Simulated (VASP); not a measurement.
FeO: single point with PBE

Crystal: FeO.

```
Fe O
1.0
     1.51882    0.87689    2.51958
    -1.51882    0.87689    2.51958
     0.00000   -1.75378    2.51958
Fe O
1 1
Direct
  0.00000 0.00000 0.00000
  0.50000 0.50000 0.50000
```

| Property | Result |
| --- | --- |
| Program | VASP 6.6.1 |
| Task | single point |
| Functional | PBE |
| Potentials or basis | VASP PAW PBE potentials, release 64 (Fe, O) |
| Cutoff | 600 eV |
| k mesh | 5 × 5 × 5 |
| Occupations | methfessel-paxton, width 0.15 eV |
| Spin | collinear spin, ferromagnetic start |
| Starting moments | [4.5, 0.0] μB |

| Quantity | Value |
| --- | --- |
| Pressure | -1.4 GPa |
| Band gap on the k mesh | zero (filled and empty bands overlap) |
| Net moment | 4.01 μB per cell |
| Site moments | Fe +3.62; O +0.30 μB |
| Valence electrons inside the program's atomic spheres | Fe 6.72; O 4.99 |

Stress tensor (GPa, compression positive):
```
-1.13  0.00  0.00
 0.00 -1.13  0.00
 0.00  0.00 -1.91
```

Levels at points of the mesh, in eV from the Fermi level:
Spin up:
```
           k point  band 6  band 7  band 8  band 9  band 10  band 11  band 12  band 13
(0.00, 0.00, 0.00)   -3.80   -3.80   -3.75   -3.75     0.00    15.38    16.66    17.07
```
Spin down:
| k point | band 1 | band 2 | band 3 | band 4 | band 5 | band 6 | band 7 | band 8 | band 9 | band 10 |
| --- | --- | --- | --- | --- | --- | --- | --- | --- | --- | --- |
| (0.00, 0.00, 0.00) | -20.20 | -3.34 | -3.24 | -3.24 | -0.85 | -0.77 | -0.77 | 0.13 | 0.13 | 0.81 |

Wall time 22 s on 1 thread of AMD EPYC 7R43 64-Core Processor (Zen 3), on a shared host, peak memory 0.14 GiB.

Caveat: the k points lie up to 0.51 Å⁻¹ apart, too coarse for converged energies and pressures of a metal; a cell with one magnetic atom can't hold antiferromagnetic order, which such compounds often take; semilocal functionals often make such compounds metallic where correlation or magnetic order opens a gap, which also shifts bond lengths. With open d or f shells a metallic result of PBE can be an artefact of self-interaction; +U or a hybrid may open a gap.
